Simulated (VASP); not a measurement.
# CdS (P3m1) in VASP: single point with PBE

Aim: the single point of CdS with PBE.

Program: VASP 6.6.1. These are calculated values, not measurements. Logs are shortened: lines on timing, memory, paths and dates and some standing lists are left out, and cuts for length are marked.

## 1. The cell of the first run

Symmetry: P3m1, No. 156, trigonal system. Conventional cell: a = 4.192 Å, b = 4.192 Å, c = 30.778 Å, α = 90.00°, β = 90.00°, γ = 120.00°. Cd (site symmetry 3m) has 4 S at 2.57 Å within 3.4 Å. Cd (site symmetry 3m) has 4 S at 2.57 Å within 3.4 Å. Cd (site symmetry 3m) has 4 S at 2.57 Å within 3.4 Å. Cd (site symmetry 3m) has 4 S at 2.57 Å within 3.4 Å. Cd (site symmetry 3m) has 4 S at 2.57 Å within 3.4 Å. Within 3.4 Å of Cd (site symmetry 3m) lie 4 S at 2.57 Å. Cd (site symmetry 3m) has 4 S at 2.57 Å within 3.4 Å. Cd (site symmetry 3m) has 4 S at 2.57 Å within 3.4 Å.

## 2. Single point, PBE

Input file INCAR:

```
SYSTEM = CdS
  PREC = Accurate
  ENCUT = 520
  EDIFF = 1E-6
  ISMEAR = 0
  SIGMA = 0.02
  LREAL = Auto
  LASPH = .TRUE.
  NELM = 60
  ALGO = Normal
  ISIF = 2
  LWAVE = .FALSE.
  LCHARG = .TRUE.
  GGA = PE
  LELF = .TRUE.
  LVHAR = .TRUE.
  NBANDS = 96
```

Input file KPOINTS:

```
regular mesh
0
G
  12 12 1
  0 0 0
```

Input file POSCAR:

```
CdS
1.0
    4.1924976467      0.0000000000      0.0000000000
   -2.0962488234      3.6308094674      0.0000000000
    0.0000000000      0.0000000000     30.7777680434
Cd S
9 9
Direct
    0.0000000000      0.0000000000      0.0000092180
    0.3333333333      0.6666666667      0.1110768285
    0.0000000000      0.0000000000      0.2221072730
    0.6666666667      0.3333333333      0.3332558320
    0.3333333333      0.6666666667      0.4444427417
    0.6666666667      0.3333333333      0.5554550280
    0.0000000000      0.0000000000      0.6666584666
    0.6666666667      0.3333333333      0.7776746724
    0.3333333333      0.6666666667      0.8888264951
    0.0000000000      0.0000000000      0.0834375737
    0.3333333333      0.6666666667      0.1945204454
    0.0000000000      0.0000000000      0.3055642888
    0.6666666667      0.3333333333      0.4166962918
    0.3333333333      0.6666666667      0.5278748494
    0.6666666667      0.3333333333      0.6389093618
    0.0000000000      0.0000000000      0.7500893894
    0.6666666667      0.3333333333      0.8611330257
    0.3333333333      0.6666666667      0.9722682187
```

Potentials or basis: VASP PAW PBE potentials, release 64 (Cd, S).

The run is started by

```
cat potpaw_PBE.64/Cd/POTCAR potpaw_PBE.64/S/POTCAR > POTCAR
mpirun -np 1 vasp_std > vasp.out
```

OUTCAR:

```text
SYSTEM = CdS
   PREC = Accurate
   ENCUT = 520
   EDIFF = 1E-6
   ISMEAR = 0
   LREAL = Auto
   LASPH = .TRUE.
   NELM = 60
   ISIF = 2
   GGA = PE

 ion  position               nearest neighbor table
   1  0.000  0.000  0.000-  18 2.57  18 2.57  18 2.57  10 2.57
   2  0.333  0.667  0.111-  10 2.57  10 2.57  10 2.57  11 2.57
   3  0.000  0.000  0.222-  11 2.57  11 2.57  11 2.57  12 2.57
   4  0.667  0.333  0.333-  12 2.57  12 2.57  12 2.57  13 2.57
   5  0.333  0.667  0.444-  13 2.57  13 2.57  13 2.57  14 2.57
   6  0.667  0.333  0.555-  14 2.57  14 2.57  14 2.57  15 2.57
[... 10 lines left out ...]
  17  0.667  0.333  0.861-   9 2.57   9 2.57   9 2.57   8 2.57
  18  0.333  0.667  0.972-   1 2.57   1 2.57   1 2.57   9 2.57

  LATTYP: Found a hexagonal cell.
 ALAT       =     4.1924976467
 C/A-ratio  =     7.3411533260

  Lattice vectors:

 A1 = (   4.1924976467,   0.0000000000,   0.0000000000)
 A2 = (  -2.0962488234,   3.6308094674,   0.0000000000)
 A3 = (   0.0000000000,   0.0000000000,  30.7777680434)

Analysis of symmetry for initial positions (statically):
=====================================================================
 Subroutine PRICEL returns:
 Original cell was already a primitive cell.

 Routine SETGRP: Setting up the symmetry group for a
 hexagonal supercell.

 Subroutine GETGRP returns: Found  6 space group operations
 (whereof  6 operations were pure point group operations)
 out of a pool of 24 trial point group operations.

The static configuration has the point symmetry C_3v.

Analysis of symmetry for dynamics (positions and initial velocities):
=====================================================================
 Subroutine PRICEL returns:
 Original cell was already a primitive cell.

 Routine SETGRP: Setting up the symmetry group for a
 hexagonal supercell.

 Subroutine GETGRP returns: Found  6 space group operations
 (whereof  6 operations were pure point group operations)
 out of a pool of 24 trial point group operations.

The dynamic configuration has the point symmetry C_3v.

 Subroutine INISYM returns: Found  6 space group operations
 (whereof  6 operations are pure point group operations),
 and found     1 'primitive' translations

----------------------------------------------------------------------------------------

                                     Primitive cell

  volume of cell :     468.5041

  direct lattice vectors                    reciprocal lattice vectors
[... 120 lines left out ...]
   ISYM   =      2    0-nonsym 1-usesym 2-fastsym
   POTIM  = 0.5000    time-step for ionic-motion
   TEBEG  =    0.0;   TEEND  =   0.0 temperature during run
   PSTRESS=    0.0 pullay stress
   NELECT =     162.0000    total number of electrons
   NUPDOWN=      -1.0000    fix difference up-down
   EMIN   =  10.00;   EMAX   =-10.00  energy-range for DOS
   EFERMI =   0.00;   METHOD = LEGACY
   ISMEAR =     0;   SIGMA  =   0.02  broadening in eV -4-tet -1-fermi 0-gaus
   EFERMI_NEDOS =   21; number of points for ismear=-14 and -15
   IALGO  =     38    algorithm
   IMIX   =      4    mixing-type and parameters
     AMIX     =   0.40;   BMIX     =  1.00
     AMIX_MAG =   1.60;   BMIX_MAG =  1.00
  volume/ion in A,a.u.               =      26.03       175.65
  Fermi-wavevector in a.u.,A,eV,Ry     =   1.149058  2.171405 17.964245  1.320335
  Thomas-Fermi vector in A             =   2.285730
   LORBIT       =      0    0 simple, 1 ext, 2 COOP (PROOUT), +10 PAW based schemes
   GGA     = PE    functional components
   LHFCALC =     F    Hartree Fock is set to
   AEXX    =    0.0000 exact exchange contribution
   IVDW    =     0    specifies the selected vdW correction
   LEPSILON=     F    determine dielectric tensor
   LRPA    =     F    only Hartree local field effects (RPA)
 non-spin polarized calculation
 Gauss-broadening in eV      SIGMA  =   0.02
  energy-cutoff  :      520.00
  volume of cell :      468.50
 maximum number of plane-waves:     12678
 NGX is ok and might be reduce to    32

 number of electron     162.0000009 magnetization

 Free energy of the ion-electron system (eV)
  ---------------------------------------------------
  ext. energy  EPLUGINS =         0.00000000
  ---------------------------------------------------
  free energy    TOTEN  =       -55.34502408 eV

  energy without entropy =      -55.34502408  energy(sigma->0) =      -55.34502408

 E-fermi :   1.0057     XC(G=0):  -8.9248

 val. band max:        0.9151096721   @ k =   0.0000   0.0000   0.0000
 cond. band min:       1.9867123785   @ k =   0.0000   0.0000   0.0000
 fundamental gap:      1.0716027063
 Fermi energy:         1.0057458677

 k-point     1 :       0.0000    0.0000    0.0000
  band No.  band energies     occupation
      1     -11.1748      2.00000
      2     -11.1330      2.00000
      3     -11.1253      2.00000
      4     -11.0150      2.00000
      5     -11.0134      2.00000
      6     -10.8862      2.00000
[... 1813 lines left out ...]
     92       6.2688      0.00000
     93       6.2705      0.00000
 [bands above 93 left out]

------------------------ aborting loop because EDIFF is reached ----------------------------------------

  FORCE on cell =-STRESS in cart. coord.  units (eV):
  Direction    XX          YY          ZZ          XY          YZ          ZX
  --------------------------------------------------------------------------------------
  -------------------------------------------------------------------------------------
  Total        0.8679489      0.8679489      0.8557367     -0.0000000      0.0000000      0.0000000
  in kB        2.9681875      2.9681875      2.9264247     -0.0000000      0.0000000      0.0000000
  external PRESSURE =       2.9542666 kB  Pullay stress =       0.0000000 kB

 VOLUME and BASIS-vectors are now :
 -----------------------------------------------------------------------------
  energy-cutoff  :      520.00
  volume of cell :      468.50
      direct lattice vectors                 reciprocal lattice vectors
     4.192497647  0.000000000  0.000000000     0.238521303  0.137710338  0.000000000
    -2.096248823  3.630809467  0.000000000     0.000000000  0.275420677  0.000000000
     0.000000000  0.000000000 30.777768043     0.000000000  0.000000000  0.032490985

 POSITION                                       TOTAL-FORCE (eV/Angst)
 -----------------------------------------------------------------------------------
      0.00000      0.00000      0.00028         0.000000     -0.000000     -0.002780
     -0.00000      2.42054      3.41870        -0.000000      0.000000     -0.001097
      0.00000      0.00000      6.83597        -0.000000      0.000000     -0.000271
      2.09625      1.21027     10.25687        -0.000000     -0.000000     -0.004337
     -0.00000      2.42054     13.67896         0.000000      0.000000     -0.003024
      2.09625      1.21027     17.09567         0.000000      0.000000     -0.001933
[... 10 lines left out ...]
      2.09625      1.21027     26.50375         0.000000     -0.000000      0.000576
     -0.00000      2.42054     29.92425         0.000000     -0.000000      0.000296
 -----------------------------------------------------------------------------------
    total drift:                               -0.000002      0.000000      0.008950

  FREE ENERGIE OF THE ION-ELECTRON SYSTEM (eV)
  ---------------------------------------------------
  free  energy   TOTEN  =       -55.3450240796 eV

  energy  without entropy=      -55.3450240796  energy(sigma->0) =      -55.34502408
```

It took 29 min on 1 thread of Oxide Virtual Turin-like, shared host; peak memory 0.81 GiB.

What came out:

```
Free energy            : -55.3450 eV
Pressure               : 0.3 GPa
Largest force          : 0.007 eV/Å
Band gap on the k mesh : 1.07 eV
```

Forces in eV/Å, atoms in the order of the input:
```
Cd   0.000  0.000 -0.003
Cd   0.000  0.000 -0.001
Cd   0.000  0.000  0.000
Cd   0.000  0.000 -0.004
Cd   0.000  0.000 -0.003
Cd   0.000  0.000 -0.002
Cd   0.000  0.000 -0.005
Cd   0.000  0.000  0.000
Cd   0.000  0.000 -0.004
S    0.000  0.000  0.006
S    0.000  0.000  0.003
S    0.000  0.000  0.000
S    0.000  0.000  0.002
S    0.000  0.000  0.004
S    0.000  0.000 -0.001
S    0.000  0.000  0.007
S    0.000  0.000  0.001
S    0.000  0.000  0.000
```

Levels at points of the mesh, in eV from the valence-band top:
| k point | band 77 | band 78 | band 79 | band 80 | band 81 | band 82 | band 83 | band 84 | band 85 | band 86 |
| --- | --- | --- | --- | --- | --- | --- | --- | --- | --- | --- |
| (0.00, 0.00, 0.00) | -0.08 | -0.08 | -0.02 | 0.00 | 0.00 | 1.07 | 1.78 | 1.83 | 2.57 | 2.62 |
| (0.50, 0.00, 0.00) | -0.97 | -0.94 | -0.84 | -0.73 | -0.72 | 3.08 | 3.23 | 3.38 | 3.59 | 3.71 |
